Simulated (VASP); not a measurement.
PbO: single point with PBE

Crystal: PbO.

```
CELL_PARAMETERS angstrom
-0.06437 2.73440 2.73440
2.73440 -0.06437 2.73440
2.73440 2.73440 -0.06437
ATOMIC_POSITIONS crystal
Pb 0.99770 0.99770 0.99770
O 0.25230 0.25230 0.25230
```

This cell differs from its parent crystal: strain along [111] -3.5%.

```yaml
Program: VASP 6.6.1
Task: single point
Functional: PBE
Potentials_or_basis: VASP PAW PBE potentials, release 64 (Pb_d, O)
Cutoff: 600 eV
k_mesh: 8 × 8 × 8
Occupations: fermi-dirac, width 0.02 eV
Spin: no spin polarisation
```

The pressure is 4.9 GPa, the largest force is 0.025 eV/Å and the band gap on the k mesh is 0.39 eV (least direct gap 0.61 eV).

Forces on the atoms (eV/Å):
```
Pb  -0.015 -0.015 -0.015
O    0.015  0.015  0.015
```

Stress tensor (GPa, compression positive):
```
 4.92 -0.38 -0.38
-0.38  4.92 -0.38
-0.38 -0.38  4.92
```

Levels at points of the mesh, in eV from the valence-band top:
```csv
k point,band 8,band 9,band 10,band 11,band 12,band 13
"(0.00, 0.00, 0.00)",-2.46,-2.46,-2.40,5.24,5.24,5.66
"(0.50, 0.00, 0.00)",-2.95,-2.88,-2.23,2.35,5.66,5.66
"(0.50, 0.50, 0.00)",-3.82,-3.67,-0.22,0.39,5.90,6.00
"(0.50, 0.50, 0.50)",-2.99,-2.99,-2.47,2.52,5.35,5.35
```

It took 33 s on 1 thread of Intel Xeon 8481C, on a shared host, peak memory 0.21 GiB.

Caveat: the cell differs from its parent crystal (strain along [111] -3.5%); the cell stands under pressure; the structure was generated, so it needn't be the stable form of PbO; spin-orbit coupling is left out, which moves the levels of the heavy elements. A k mesh can miss the band edges.
